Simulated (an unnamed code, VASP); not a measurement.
**Rb in VASP and in the unnamed code**

```
Rb
1.0
     5.05724    0.00000    0.00000
    -2.52862    4.37970    0.00000
     0.00000    0.00000   24.72421
Rb
6
Direct
  0.00000 0.00000 0.00000
  0.33333 0.66667 0.16667
  0.66667 0.33333 0.33333
  0.33333 0.66667 0.50000
  0.66667 0.33333 0.66667
  0.33333 0.66667 0.83333
```

Alike in both runs: functional PBE; k mesh 12 × 12 × 2; occupations gaussian, width 0.1 eV; no spin polarisation.

The unnamed code relaxed the structure, and its values are those at the end. VASP's run is a single point on that final structure, the one shown.

```csv
,VASP,unnamed code
version,VASP 6.6.1,unnamed code
potentials or method,"VASP PAW PBE potentials, release 64 (Rb_sv)","scalar-relativistic, plane waves, PAW"
plane-wave cutoff (eV),520,420
valence electrons in the cell,54,54
```

|  | VASP | unnamed code | unnamed code less VASP |
| --- | --- | --- | --- |
| gap on the k mesh at the Fermi level (eV) | none | none | - |
| pressure (GPa) | 0.0 | 0.0 | 0.00 |

A gap of «none» marks a metal or a gap that the smearing closes. The functional is the same, so the differences come from potentials, cutoffs and numerics.

Time and hardware:

- unnamed code: 109 s of wall time on 1 thread of an Arm Neoverse V2, started by `dft run input.yaml --threads 1 --pin off --max-ram 2560MiB --backend cpu --events-out ev --progress --plain --runs-dir out`.

Each time is that of a single run on a shared host, so it is rough. The unnamed code's time covers its whole relaxation, of 2 steps. The unnamed code was a development build. These times show the scale of the cost.
